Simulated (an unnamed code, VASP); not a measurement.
# Ir in VASP and in the unnamed code

```
Ir
1.0
     2.74669    0.00000    0.00000
    -1.37334    2.37870    0.00000
     0.00000    0.00000    4.45806
Ir
2
Cartesian
  0.0000 1.5858 1.1145
  1.3733 0.7929 3.3435
```

Change from the starting cell: the structure that the rattled cell fell into.

Alike in both runs: functional PBE; k mesh 24 × 24 × 12; occupations gaussian, width 0.1 eV; no spin polarisation.

The unnamed code relaxed the structure, and its values are those at the end. VASP's run is a single point on that final structure, the one shown.

|  | VASP | unnamed code |
| --- | --- | --- |
| version | VASP 6.6.1 | unnamed code |
| potentials or method | VASP PAW PBE potentials, release 64 (Ir) | scalar-relativistic, plane waves, PAW |
| plane-wave cutoff (eV) | 520 | 420 |
| valence electrons in the cell | 18 | 34 |

The unnamed code gave:

* gap on the k mesh at the Fermi level (eV): none
* pressure (GPa): 0.0

Q: Which values does VASP return?

A: gap on the k mesh at the Fermi level (eV): none; pressure (GPa): 0.5.

A gap of «none» marks a metal or a gap that the smearing closes. The functional is the same, so the differences come from potentials, cutoffs and numerics. VASP's potentials hold 18 valence electrons a cell and the unnamed code's 34, so a difference there can come from the potentials and not from the codes.

Neither program's run includes spin-orbit coupling.

Time and hardware:

- unnamed code: 101 s of wall time on 1 thread of an Intel Xeon at 2.5 GHz (Skylake/Cascade Lake), started by `dft run input.yaml --threads 1 --pin off --max-ram 2560MiB --backend cpu --events-out ev --progress --plain --runs-dir out`.

Each time is that of a single run on a host shared with other jobs, which can slow it. The unnamed code's time covers its whole relaxation, of 4 steps. The unnamed code was a development build. These times show the scale of the cost.
